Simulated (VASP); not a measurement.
Here is a VASP 6.6.1 calculation.

The input INCAR:

```
PREC     = Accurate       # precision mode
ENCUT    = 520            # plane-wave cutoff, eV
EDIFF    = 1E-6           # SCF threshold, eV
ISMEAR   = 0              # smearing method
SIGMA    = 0.05           # smearing width, eV
LREAL    = False          # projectors in reciprocal space
LASPH    = True           # aspherical terms in the spheres
NELM     = 200            # most SCF steps
ALGO     = Normal         # electronic algorithm
ISIF     = 2              # what is computed and relaxed
LWAVE    = False          # write WAVECAR
LCHARG   = False          # write CHGCAR
ISPIN    = 2              # spin polarisation
MAGMOM   = 0 0 0 0 0 0 0 0 3 # initial moments
LORBIT   = 11             # projections on sites
LDIPOL   = True         
IDIPOL   = 3            
DIPOL    = 0.5 0.5 0.324
GGA      = PE             # functional
NBANDS   = 32             # bands
GGA_COMPAT= False        
NELMDL   = -8
```

The input KPOINTS:

```
Automatic mesh
0
Gamma
  9 6 1
```

File POSCAR:

```
Al4N5
1.0
    3.1297683445      0.0000000000      0.0000000000
    0.0000000000      5.0173032419      0.0000000000
    0.0000000000      0.0000000000     19.0620320396
Al N
4 5
Direct
    0.0000000000      0.9982714950      0.2098412169
    0.5000000000      0.4982714950      0.2572383830
    0.5000000000      0.9915197257      0.3577010219
    0.0000000000      0.4624332462      0.3868097530
    0.0000000000      0.6167285050      0.2098412169
    0.5000000000      0.1167285050      0.2572383830
    0.5000000000      0.6143669392      0.3564124135
    0.0000000000      0.1112303975      0.3967065014
    0.3333333333      0.4445637309      0.4880894885
```

Potentials or basis: VASP PAW PBE potentials, release 64 (Al, N).

The run is started by

```bash
$ cat potpaw_PBE.64/Al/POTCAR potpaw_PBE.64/N/POTCAR > POTCAR
$ mpirun -np 1 vasp_std > vasp.out
```

(1) Predict the band gap on the k mesh.

(2) Predict the largest force.

(3) What does it give for the site moments?

Answers

(1) 0.34 eV.

(2) 2.800 eV/Å.

(3) Al +0.00, +0.01, -0.01 (each value once); N +0.02, +0.01, +0.09, +0.20, +1.69 μB.

Time and hardware: the PBE single point behind this (9 atoms in its input) needed 17 min (wall time) on one MPI rank of Intel Xeon Platinum 8124M (Skylake/Cascade Lake). The host was shared with other jobs.
